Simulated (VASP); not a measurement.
Write the native input for VASP 6.6.1 that does the following.

| Item | Value |
| --- | --- |
| Task | single point |
| Functional | PBE |
| Potentials or basis | VASP PAW PBE potentials, release 64 (Ag, Pd, S) |
| Cutoff | 500 eV |
| k mesh | 2 × 2 × 2 |
| Occupations | gaussian, width 0.15 eV |
| Spin | no spin polarisation |
| Dipole correction | no |
| Further INCAR settings | ALGO = Normal; EDIFF = 1e-06; NBANDS = 55 |

The structure of Ag2PdS2 lies in POSCAR:

```
Ag2PdS2
1.0
    0.0000000000      4.7889135579      4.7889135579
    4.7889135579      0.0000000000      4.7889135579
    4.7889135579      4.7889135579      0.0000000000
Ag Pd S
4 2 4
Direct
    0.6505435381      0.6505435381      0.6505435381
    0.6505435381      0.6505435381      0.0483693857
    0.6505435381      0.0483693857      0.6505435381
    0.0483693857      0.6505435381      0.6505435381
    0.2500000000      0.2500000000      0.2500000000
    0.5000000000      0.5000000000      0.5000000000
    0.1146892021      0.1146892021      0.1146892021
    0.1146892021      0.1146892021      0.6559323936
    0.1146892021      0.6559323936      0.1146892021
    0.6559323936      0.1146892021      0.1146892021
```

The cell was generated, and may not be a known phase.

One way to write it, as run:

INCAR

```
ALGO = Normal
EDIFF = 1E-6
ENCUT = 500
GGA = PE
GGA_COMPAT = False
ISIF = 2
ISMEAR = 0
LASPH = True
LCHARG = False
LREAL = False
LWAVE = False
NBANDS = 55
NELM = 120
PREC = Accurate
SIGMA = 0.15
```

KPOINTS

```
k-points
0
Gamma
  2 2 2
```

Potentials or basis: VASP PAW PBE potentials, release 64 (Ag, Pd, S).

Command:

```console
$ cat potpaw_PBE.64/Ag/POTCAR potpaw_PBE.64/Pd/POTCAR potpaw_PBE.64/S/POTCAR > POTCAR
$ mpirun -np 1 vasp_std > vasp.out
```

Results of the run:

```
Pressure               : 0.3 GPa
Largest force          : 0.089 eV/Å
Band gap on the k mesh : zero (bands 44 and 45 overlap by 0.14 eV)
```

Caveat: the k points lie up to 0.57 Å⁻¹ apart.

Run time: 91 s on 1 thread of Intel Xeon 8481C (shared host), peak memory 0.35 GiB.
